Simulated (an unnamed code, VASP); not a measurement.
# One calculation of MnSb, two programs

```
CELL_PARAMETERS angstrom
4.15000 0.00000 0.00000
-2.07500 3.59401 0.00000
0.00000 0.00000 5.78000
ATOMIC_POSITIONS crystal
Sb 0.66667 0.33333 0.75000
Sb 0.33333 0.66667 0.25000
Mn 0.00000 0.00000 0.50000
Mn 0.00000 0.00000 0.00000
```

Alike in both runs: task relaxation of cell and atoms; functional revPBE; dispersion D3(BJ); k mesh 7 × 7 × 5; occupations fermi-dirac, width 0.05 eV; collinear spin.

|  | VASP | unnamed code |
| --- | --- | --- |
| version | VASP 6.6.1 | unnamed code |
| potentials or method | VASP PAW PBE potentials, release 64 (Sb, Mn_pv) | unnamed-code PAW |
| plane-wave cutoff (eV) | 600 | 420 |
| valence electrons in the cell | 36 | 60 |

VASP gave:

- net moment per atom (μB): 1.47
- size of the moment on the site where the two differ most (μB): 0.12
- relaxed volume (Å³/atom): 18.87
- relaxed length of the cell vector where the two differ most in proportion (Å): 3.992

Problem. Estimate the unnamed code's values.

Solution. net moment per atom (μB): 1.47; size of the moment on the site where the two differ most (μB): 0.10; relaxed volume (Å³/atom): 18.89; relaxed length of the cell vector where the two differ most in proportion (Å): 3.996.

VASP's potentials were made for PBE, not for revPBE. Site moments also hang on the region over which each program counts them. VASP's potentials hold 36 valence electrons a cell and the unnamed code's 60, so a difference there can come from the potentials and not from the codes.

Neither program's run includes spin-orbit coupling. Noted on the unnamed code's run: the plane-wave basis is chosen anew once the cell has moved, so the energies of steps on either side of that aren't comparable.

Cost of the runs:

|  | VASP | unnamed code |
| --- | --- | --- |
| wall time | not given | 17 s |
| run on | 1 core | 2 threads |
| processor | AMD EPYC 7R43 (Zen 3) | Intel Xeon Platinum 8488C (Sapphire Rapids) |
| launch command | `mpirun -np 1 vasp_std > vasp.out` | `dft run input.yaml --threads 2 --pin off --max-ram 5632MiB --backend cpu --events-out ev --progress --plain --runs-dir out` |

Each time is that of a single run on a shared host, so it is rough. The unnamed code's time covers its whole relaxation, of 5 steps. The unnamed code was a development build. These times show the scale of the cost.
